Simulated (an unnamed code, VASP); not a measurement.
**C: VASP beside the unnamed code**

INCAR

```
PREC = Accurate
ENCUT = 600
EDIFF = 1E-6
ISMEAR = 0
SIGMA = 0.1
LREAL = False
LASPH = True
NELM = 200
ALGO = Normal
ISIF = 2
LWAVE = False
LCHARG = False
ISPIN = 2
MAGMOM = 1 1 1 1 1 1
LORBIT = 11
GGA = PE
NBANDS = 25
GGA_COMPAT = False
```

The input KPOINTS:

```
regular mesh
0
Gamma
  6 6 8
```

The input POSCAR:

```
C
1.0
    1.8801183865     -4.5698662122      0.0000000000
    1.8801183865      4.5698662122      0.0000000000
   -1.3545410927      0.0000000000      2.2238528259
C
6
Direct
    0.6844442839      0.0326210321      0.1338310637
    0.5732489011      0.4267510989      0.0000000000
    0.4267510989      0.5732489011      0.0000000000
    0.3155557161      0.9673789679      0.8661689363
    0.9673789679      0.3155557161      0.8661689363
    0.0326210321      0.6844442839      0.1338310637
```

Input for the unnamed code:

```yaml
crystal:
  lattice:
    - [1.8801183865, -4.5698662122, 0.0]
    - [1.8801183865, 4.5698662122, 0.0]
    - [-1.3545410927, 0.0, 2.2238528259]
  atoms:
    - { symbol: C, position: [0.6844442839, 0.0326210321, 0.1338310637], spin: 1.0 }
    - { symbol: C, position: [0.5732489011, 0.4267510989, 0.0], spin: 1.0 }
    - { symbol: C, position: [0.4267510989, 0.5732489011, 0.0], spin: 1.0 }
    - { symbol: C, position: [0.3155557161, 0.9673789679, 0.8661689363], spin: 1.0 }
    - { symbol: C, position: [0.9673789679, 0.3155557161, 0.8661689363], spin: 1.0 }
    - { symbol: C, position: [0.0326210321, 0.6844442839, 0.1338310637], spin: 1.0 }
basis:
  ecutwfc: 420
kpoints:
  mp_grid: { grid: [6, 6, 8] }
hamiltonian:
  xc: pbe
scf:
  occupations: { method: gaussian, width: 0.1 }
  lower_state_search: "off"
output:
  forces: true
  stress: true
  eigenvalues: true
  populations: true
magnetization:
  spin_polarized: true
```

Change from the starting cell: the structure that the rattled cell fell into.

Alike in both runs: task single point; functional PBE; k mesh 6 × 6 × 8; occupations gaussian, width 0.1 eV; collinear spin.

|  | VASP | unnamed code |
| --- | --- | --- |
| version | VASP 6.6.1 | unnamed code |
| potentials or method | VASP PAW PBE potentials, release 64 (C) | scalar-relativistic, plane waves, PAW |
| plane-wave cutoff (eV) | 600 | 420 |
| valence electrons in the cell | 24 | 24 |

|  | VASP | unnamed code | unnamed code less VASP |
| --- | --- | --- | --- |
| gap on the k mesh at the Fermi level (eV) | none | none | - |
| pressure (GPa) | 0.0 | 0.0 | +0.04 |
| traceless stress, the component that is largest in VASP (GPa) | 0.28 | 0.21 | -0.070 |
| rms of the force components (eV/Å) | 0.015 | 0.017 | +0.0015 |
| net moment per atom (μB) | 0.00 | 0.00 | 0.000 |

Atom by atom the forces differ by 0.008 eV/Å (rms over components). A gap of «none» marks a metal or a gap that the smearing closes. The unnamed code's warnings: seeded moment not kept.

How long it took:

|  | VASP | unnamed code |
| --- | --- | --- |
| wall time | not given | 7.5 s |
| run on | 1 core | 1 thread |
| processor | virtual AMD Turin | Intel Xeon 6975P-C (Granite Rapids) |
| launch command | `mpirun -np 1 vasp_std > vasp.out` | `dft run input.yaml --threads 1 --pin off --max-ram 2560MiB --backend cpu --events-out ev --progress --plain --runs-dir out` |

Each time is that of a single run on a shared host, so it is rough. A run may also have computed things that aren't shown. The unnamed code was a development build.
